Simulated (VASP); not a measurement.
A run of VASP 6.6.1 is set up as follows.

File INCAR:

```
PREC = Accurate
ENCUT = 400
EDIFF = 1E-6
ISMEAR = -1
SIGMA = 0.02
LREAL = F
LASPH = T
NELM = 120
ALGO = Normal
ISIF = 2
LWAVE = F
LCHARG = F
GGA = PE
IVDW = 12
NBANDS = 136
GGA_COMPAT = F
NELMDL = -8
```

The input KPOINTS:

```
Automatic mesh
0
Gamma
  1 1 1
```

POSCAR

```
MoSe2
1.0
    9.9600000000      0.0000000000      0.0000000000
   -4.9800000000      8.6256130000      0.0000000000
    0.0000000000      0.0000000000     15.1500000000
Mo Se
9 18
Direct
   -0.0042006961      0.0009158769      0.1868316832
   -0.0035862693      0.3246146100      0.1877029703
   -0.0078570815      0.6589444715      0.1783762376
    0.3376190242     -0.0081153652      0.1889504950
    0.3380835876      0.3395005085      0.1834983498
    0.3267489944      0.6442208803      0.1898151815
    0.6808279747     -0.0030026851      0.1841650165
    0.6511775796      0.3031784524      0.1754323432
    0.6497091114      0.6531130019      0.1739405941
    0.2407790339      0.1340078670      0.3060924092
    0.2233926893      0.1030303585      0.0777755776
    0.2216961867      0.4409425742      0.3033597360
    0.2144771815      0.4165848850      0.0679669967
    0.2155496028      0.7705771172      0.2919207921
    0.2168740636      0.7662180068      0.0786336634
    0.5525394331      0.1128499505      0.2983168317
    0.5620188419      0.0834955150      0.0694719472
    0.5827512301      0.4525707332      0.2881980198
    0.5559843666      0.4291173277      0.0588514851
    0.5544132206      0.7635051561      0.2964224422
    0.5383797670      0.7580446746      0.0705610561
    0.9124622700      0.1109486363      0.2977953795
    0.9043541096      0.1204552071      0.0812079208
    0.8960652018      0.4367689578      0.2981650165
    0.8884886422      0.4458929470      0.0752409241
    0.8869617210      0.7735218355      0.2839009901
    0.8736622559      0.7899148733      0.0706468647
```

Potentials or basis: VASP PAW PBE potentials, release 64 (Mo_sv, Se).

Run with:

```sh
$ cat potpaw_PBE.64/Mo_sv/POTCAR potpaw_PBE.64/Se/POTCAR > POTCAR
$ mpirun -np 1 vasp_gam > vasp.out
```

Predict the largest force.

3.038 eV/Å.

Predict the dispersion energy per atom.

-0.339 eV.

Forces in eV/Å, atoms in the order of the input:
```
Mo   2.909  0.088 -0.503
Mo   1.516  1.617  0.148
Mo  -0.032  0.952  1.200
Mo  -0.498  0.453 -0.817
Mo   1.309 -1.024  0.516
Mo  -1.190  1.255 -1.495
Mo  -1.341 -0.980  1.315
Mo   0.966  2.744  0.877
Mo   1.903  0.715  0.965
Se  -0.026 -1.196 -1.812
Se   0.111  0.215  0.743
Se   0.223 -0.568 -0.831
Se  -0.663  1.324  1.071
Se   0.031 -0.588  0.093
Se   0.572  0.069 -0.056
Se   1.087 -0.950 -0.586
Se  -1.103  0.121  0.446
Se  -1.212 -1.273 -0.375
Se  -0.644 -0.155  1.371
Se   0.011  0.251 -0.891
Se  -0.329  0.684  0.413
Se  -2.046 -0.045  0.826
Se  -0.667 -0.963 -1.732
Se  -1.445  0.064 -1.100
Se   0.158 -1.399 -0.449
Se  -0.795 -0.650  0.471
Se   1.195 -0.759  0.191
```

Caveat: the k points lie up to 0.73 Å⁻¹ apart; the atoms stand as in a frame of molecular dynamics.

The PBE+D3(BJ) single point behind this (27 atoms in its input) took 6 min on one MPI rank of Intel Xeon 6975P-C (Granite Rapids). The host was shared with other jobs, which can slow a run.
